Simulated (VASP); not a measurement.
Input of a VASP 6.6.1 run:

The input INCAR:

```
SYSTEM = InSb
PREC     = Accurate       ! precision mode
ENCUT    = 500            ! plane-wave cutoff, eV
EDIFF    = 1E-6           ! SCF threshold, eV
ISMEAR   = 0              ! smearing method
SIGMA    = 0.01           ! smearing width, eV
LREAL    = .False.        ! projectors in reciprocal space
LASPH    = .True.         ! aspherical terms in the spheres
NELM     = 120            ! most SCF steps
ALGO     = Normal         ! electronic algorithm
ISIF     = 2              ! what is computed and relaxed
LWAVE    = .False.        ! write WAVECAR
LCHARG   = .False.        ! write CHGCAR
GGA      = PE             ! functional
NBANDS   = 16             ! bands
GGA_COMPAT= .False.
```

KPOINTS

```
Automatic mesh
0
Gamma
  10 10 10
  0 0 0
```

Contents of POSCAR:

```
InSb
1.0
   -0.0267514874      3.3239011026      3.3506525900
    3.3239011026     -0.0267514874      3.3506525900
    3.2971496152      3.2971496152      0.0000000000
In Sb
1 1
Direct
   -0.0012090847     -0.0012090847      0.0012090847
    0.2512090847      0.2512090847      0.2487909153
```

Potentials or basis: VASP PAW PBE potentials, release 64 (In_d, Sb).

The run is started by

```bash
$ cat potpaw_PBE.64/In_d/POTCAR potpaw_PBE.64/Sb/POTCAR > POTCAR
$ mpirun -np 1 vasp_std > vasp.out
```

**Question.** Predict the pressure.

**Answer.** -0.5 GPa.

**Question.** Predict the band gap on the k mesh.

**Answer.** 0.09 eV.

Stress tensor (GPa, compression positive):
```
-0.44  0.41  0.00
 0.41 -0.44  0.00
 0.00  0.00 -0.65
```

Caveat: semilocal functionals underestimate gaps, and a narrow one can read as zero; spin-orbit coupling is left out, which moves the levels of the heavy elements. A k mesh can miss the band edges.

The PBE single point behind this (2 atoms in its input) took 3 min of wall time on one MPI rank of Intel Xeon 8259CL. The host was shared with other jobs, which can slow a run.
